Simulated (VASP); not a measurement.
# NiO in VASP: a series of runs

Aim: see how the results for NiO move with the level of theory and the settings. Levels: PBE, PBE+D3(BJ). Tasks: single point.

Program: VASP 6.6.1. These are calculated values, not measurements. Logs are shortened: lines on timing, memory, paths and dates and some standing lists are left out, and cuts for length are marked.

### 1 The cell of the first run

It takes space group Immm (No. 71, orthorhombic). The conventional cell has a = 2.967 Å, b = 2.997 Å, c = 4.217 Å, α = 90.00°, β = 90.00°, γ = 90.00°. Ni (site symmetry mmm) has 6 O at 2.11 Å within 2.8 Å. Within 2.8 Å of O (site symmetry mmm) lie 6 Ni at 2.11 Å.

### 2 Single point, PBE, non-collinear spin, typed start, spin-orbit coupling

File INCAR:

```
SYSTEM = NiO
ALGO = Normal ; EDIFF = 1E-6
ENCUT = 520 ; GGA = PE
GGA_COMPAT = .FALSE. ; ISIF = 2
ISMEAR = 0 ; KPAR = 4
LASPH = .TRUE. ; LCHARG = .TRUE.
LMAXMIX = 4 ; LORBIT = 11
LORBMOM = .TRUE. ; LREAL = .FALSE.
LSORBIT = .TRUE. ; LVHAR = .TRUE.
LWAVE = .FALSE. ; MAGMOM = 0 0 1.63 0 0 0
NBANDS = 28 ; NELM = 150
PREC = Accurate ; SIGMA = 0.05
```

File KPOINTS:

```
k-points
0
G
  14 14 14
  0 0 0
```

File POSCAR:

```
NiO
1.0
    0.0105424635      2.1084927028      2.1084927028
    2.1084927028      0.0105424635      2.1084927028
    2.1190351663      2.1190351663      0.0000000000
Ni O
1 1
Direct
    0.0000000000      0.0000000000      0.0000000000
    0.5000000000      0.5000000000      0.5000000000
```

Potentials or basis: VASP PAW PBE potentials, release 64 (Ni, O).

Run with:

```sh
cat potpaw_PBE.64/Ni/POTCAR potpaw_PBE.64/O/POTCAR > POTCAR
mpirun -np 4 vasp_ncl > vasp.out
```

OUTCAR:

```text
SYSTEM = NiO
   EDIFF = 1E-6
   ENCUT = 520
   GGA = PE
   ISIF = 2
   ISMEAR = 0
   LASPH = .TRUE.
   LORBIT = 11
   LREAL = .FALSE.
   LSORBIT = .TRUE.
   NELM = 150
   PREC = Accurate

 ion  position               nearest neighbor table
   1  0.000  0.000  0.000-   2 2.11   2 2.11   2 2.11   2 2.11   2 2.11   2 2.11
   2  0.500  0.500  0.500-   1 2.11   1 2.11   1 2.11   1 2.11   1 2.11   1 2.11

  LATTYP: Found a body centered orthorhombic cell.
 ALAT       =     2.9669496816
 B/A-ratio  =     1.0100502512
 C/A-ratio  =     1.4213201632

  Lattice vectors:

 A1 = (   2.1084927028,   0.0105424635,  -2.1084927028)
 A2 = (  -2.1084927028,  -0.0105424635,  -2.1084927028)
 A3 = (   0.0105424635,   2.1084927028,   2.1084927028)

Analysis of symmetry for initial positions (statically):
=====================================================================
 Subroutine PRICEL returns:
 Original cell was already a primitive cell.

 Routine SETGRP: Setting up the symmetry group for a
 body centered orthorhombic supercell.

 Subroutine GETGRP returns: Found  8 space group operations
 (whereof  8 operations were pure point group operations)
 out of a pool of  8 trial point group operations.

The static configuration has the point symmetry D_2h.

Analysis of symmetry for dynamics (positions and initial velocities):
=====================================================================
 Subroutine PRICEL returns:
 Original cell was already a primitive cell.

 Routine SETGRP: Setting up the symmetry group for a
 body centered orthorhombic supercell.

 Subroutine GETGRP returns: Found  8 space group operations
 (whereof  8 operations were pure point group operations)
 out of a pool of  8 trial point group operations.

The dynamic configuration has the point symmetry D_2h.

Analysis of structural, dynamic, and magnetic symmetry:
=====================================================================
 Subroutine PRICEL returns:
 Original cell was already a primitive cell.

 Routine SETGRP: Setting up the symmetry group for a
 body centered orthorhombic supercell.

 Subroutine GETGRP returns: Found  4 space group operations
 (whereof  4 operations were pure point group operations)
 out of a pool of  8 trial point group operations.

The overall configuration has the point symmetry C_2h.

 Subroutine INISYM returns: Found  4 space group operations
 (whereof  4 operations are pure point group operations),
 and found     1 'primitive' translations

----------------------------------------------------------------------------------------

                                     Primitive cell

  volume of cell :      18.7472

  direct lattice vectors                    reciprocal lattice vectors
     0.010542463  2.108492703  2.108492703    -0.238327864  0.238327864  0.237136225
     2.108492703  0.010542463  2.108492703     0.238327864 -0.238327864  0.237136225
     2.119035166  2.119035166  0.000000000     0.235956443  0.235956443 -0.237136225

  length of vectors
     2.981877613  2.981877613  2.996768271     0.412109125  0.412109125  0.409370828

  position of ions in fractional coordinates (direct lattice)
     0.000000000  0.000000000  0.000000000
     0.500000000  0.500000000  0.500000000

  ion indices of the primitive-cell ions
   primitive index   ion index
                 1           1
                 2           2

----------------------------------------------------------------------------------------

 KPOINTS: k-points

Automatic generation of k-mesh.
 Grid dimensions read from file:
 generate k-points for:   14   14   14

 Generating k-lattice:

  Cartesian coordinates                     Fractional coordinates (reciprocal lattice)
    -0.017023419  0.017023419  0.016938302     0.071428571  0.000000000  0.000000000
     0.017023419 -0.017023419  0.016938302     0.000000000  0.071428571  0.000000000
     0.016854032  0.016854032 -0.016938302     0.000000000  0.000000000  0.071428571

  Length of vectors
     0.029436366  0.029436366  0.029240773

[... 88 lines left out ...]
 NGX is ok and might be reduce to    24

 number of electron      16.0000014 magnetization       0.0000000      0.0000000      1.7594087

 number of electron      16.0000014 magnetization      -0.0000000     -0.0000000      1.7609015

 Free energy of the ion-electron system (eV)
  ---------------------------------------------------
  ext. energy  EPLUGINS =         0.00000000
  ---------------------------------------------------
  free energy    TOTEN  =       -11.49148968 eV

  energy without entropy =      -11.48995279  energy(sigma->0) =      -11.49072124

 E-fermi :   7.4757     XC(G=0): -12.5112

 val. band max:        7.4648299422   @ k =   0.0000   0.1429  -0.0714
 cond. band min:       7.4823754379   @ k =  -0.3571  -0.4286  -0.0714
 fundamental gap:      0.0175454958
 Fermi energy:         7.4756704683

 k-point     1 :       0.0000    0.0000    0.0000
  band No.  band energies     occupation
      1     -12.6153      1.00000
      2     -12.1722      1.00000
      3       4.3608      1.00000
      4       4.3697      1.00000
      5       4.5691      1.00000
      6       4.6056      1.00000
[... 733 lines left out ...]
     27      25.8826      0.00000
     28      26.1832      0.00000

 [... further k-points ...]
[... 5 lines left out ...]
  --------------------------------------------------------------------------------------
  -------------------------------------------------------------------------------------
  Total       -0.0722747     -0.0723878     -0.0762292     -0.0681981      0.0000000      0.0000000
  in kB       -6.1767661     -6.1864319     -6.5147318     -5.8283765      0.0000000      0.0000000
  external PRESSURE =      -6.2926433 kB  Pullay stress =       0.0000000 kB

 VOLUME and BASIS-vectors are now :
 -----------------------------------------------------------------------------
  energy-cutoff  :      520.00
  volume of cell :       18.75
      direct lattice vectors                 reciprocal lattice vectors
     0.010542463  2.108492703  2.108492703    -0.238327864  0.238327864  0.237136225
     2.108492703  0.010542463  2.108492703     0.238327864 -0.238327864  0.237136225
     2.119035166  2.119035166  0.000000000     0.235956443  0.235956443 -0.237136225

 POSITION                                       TOTAL-FORCE (eV/Angst)
 -----------------------------------------------------------------------------------
      0.00000      0.00000      0.00000         0.000000      0.000000      0.000000
      2.11904      2.11904      2.10849        -0.000000     -0.000000      0.000000
 -----------------------------------------------------------------------------------
    total drift:                               -0.000000     -0.000000     -0.000000

  FREE ENERGIE OF THE ION-ELECTRON SYSTEM (eV)
  ---------------------------------------------------
  free  energy   TOTEN  =       -11.4914896844 eV

  energy  without entropy=      -11.4899527941  energy(sigma->0) =      -11.49072124

 orbital moment (x)

 # of ion     p       d       tot
 ----------------------------------------
  1         0.000   0.000   0.000
  2         0.000   0.000   0.000
 ----------------------------------------
            0.000   0.000   0.000

 orbital moment (y)

 # of ion     p       d       tot
 ----------------------------------------
  1         0.000   0.000   0.000
  2         0.000   0.000   0.000
 ----------------------------------------
            0.000   0.000   0.000

 orbital moment (z)

 # of ion     p       d       tot
 ----------------------------------------
  1         0.000   0.138   0.138
  2        -0.003   0.000  -0.003
 ----------------------------------------
           -0.003   0.138   0.135

 Spin-Orbit-Coupling matrix elements

 Ion:    1  E_soc:     -0.0233992
 l=   1
     0.0000000    -0.0001986    -0.0002008
    -0.0001986     0.0000000    -0.0001986
    -0.0002008    -0.0001986     0.0000000
 l=   2
     0.0000000    -0.0001199     0.0000000    -0.0001199    -0.0042040
    -0.0001199     0.0000000    -0.0024566    -0.0001278    -0.0008085
     0.0000000    -0.0024566     0.0000000    -0.0024565     0.0000000
    -0.0001199    -0.0001278    -0.0024565     0.0000000    -0.0008085
    -0.0042040    -0.0008085     0.0000000    -0.0008085     0.0000000
 l=   3
     0.0000000     0.0000000     0.0000000     0.0000000     0.0000000     0.0000000     0.0000000
     0.0000000     0.0000000     0.0000000     0.0000000     0.0000000     0.0000000     0.0000000
     0.0000000     0.0000000     0.0000000     0.0000000     0.0000000     0.0000000     0.0000000
     0.0000000     0.0000000     0.0000000     0.0000000     0.0000000     0.0000000     0.0000000
     0.0000000     0.0000000     0.0000000     0.0000000     0.0000000     0.0000000     0.0000000
     0.0000000     0.0000000     0.0000000     0.0000000     0.0000000     0.0000000     0.0000000
     0.0000000     0.0000000     0.0000000     0.0000000     0.0000000     0.0000000     0.0000000

 Ion:    2  E_soc:      0.0000684
 l=   1
     0.0000000     0.0000103     0.0000136
     0.0000103     0.0000000     0.0000103
     0.0000136     0.0000103     0.0000000
 l=   2
     0.0000000     0.0000000     0.0000000     0.0000000     0.0000000
     0.0000000     0.0000000     0.0000000     0.0000000     0.0000000
     0.0000000     0.0000000     0.0000000     0.0000000     0.0000000
     0.0000000     0.0000000     0.0000000     0.0000000     0.0000000
     0.0000000     0.0000000     0.0000000     0.0000000     0.0000000
 l=   3
     0.0000000     0.0000000     0.0000000     0.0000000     0.0000000     0.0000000     0.0000000
     0.0000000     0.0000000     0.0000000     0.0000000     0.0000000     0.0000000     0.0000000
     0.0000000     0.0000000     0.0000000     0.0000000     0.0000000     0.0000000     0.0000000
     0.0000000     0.0000000     0.0000000     0.0000000     0.0000000     0.0000000     0.0000000
     0.0000000     0.0000000     0.0000000     0.0000000     0.0000000     0.0000000     0.0000000
     0.0000000     0.0000000     0.0000000     0.0000000     0.0000000     0.0000000     0.0000000
     0.0000000     0.0000000     0.0000000     0.0000000     0.0000000     0.0000000     0.0000000

 total charge

# of ion       s       p       d       tot
------------------------------------------
    1        0.323   0.383   8.227   8.933
    2        1.557   3.409   0.000   4.965
--------------------------------------------------
tot          1.879   3.792   8.227  13.899

 magnetization (x)

# of ion       s       p       d       tot
------------------------------------------
    1       -0.000  -0.000  -0.000  -0.000
    2        0.000  -0.000   0.000  -0.000
--------------------------------------------------
tot         -0.000  -0.000  -0.000  -0.000

 magnetization (y)

# of ion       s       p       d       tot
------------------------------------------
    1       -0.000  -0.000  -0.000  -0.000
    2        0.000  -0.000   0.000  -0.000
--------------------------------------------------
tot         -0.000  -0.000  -0.000  -0.000

 magnetization (z)

# of ion       s       p       d       tot
------------------------------------------
    1        0.011   0.015   1.421   1.447
    2        0.027   0.242   0.000   0.269
--------------------------------------------------
tot          0.039   0.257   1.421   1.717
```

Wall time 4.6 min (4 MPI ranks of Intel Xeon Platinum 8259CL at 2.50GHz (Skylake/Cascade Lake), shared host); peak memory 0.63 GiB.

Results:

* Free energy: -11.4915 eV
* Pressure: -0.6 GPa
* Net moment: 1.76 μB per cell
* Valence electrons inside the program's atomic spheres: Ni 8.93; O 4.96

Stress tensor (GPa, compression positive):
```
-0.62 -0.58  0.00
-0.58 -0.62  0.00
 0.00  0.00 -0.65
```

Moments on the atoms (μB; x, y, z):
```
Ni  0.00 0.00 1.45
O   0.00 0.00 0.27
```

Caveat: a cell with one magnetic atom can't hold antiferromagnetic order, which such compounds often take.

(Continued in part 2 of 2.)
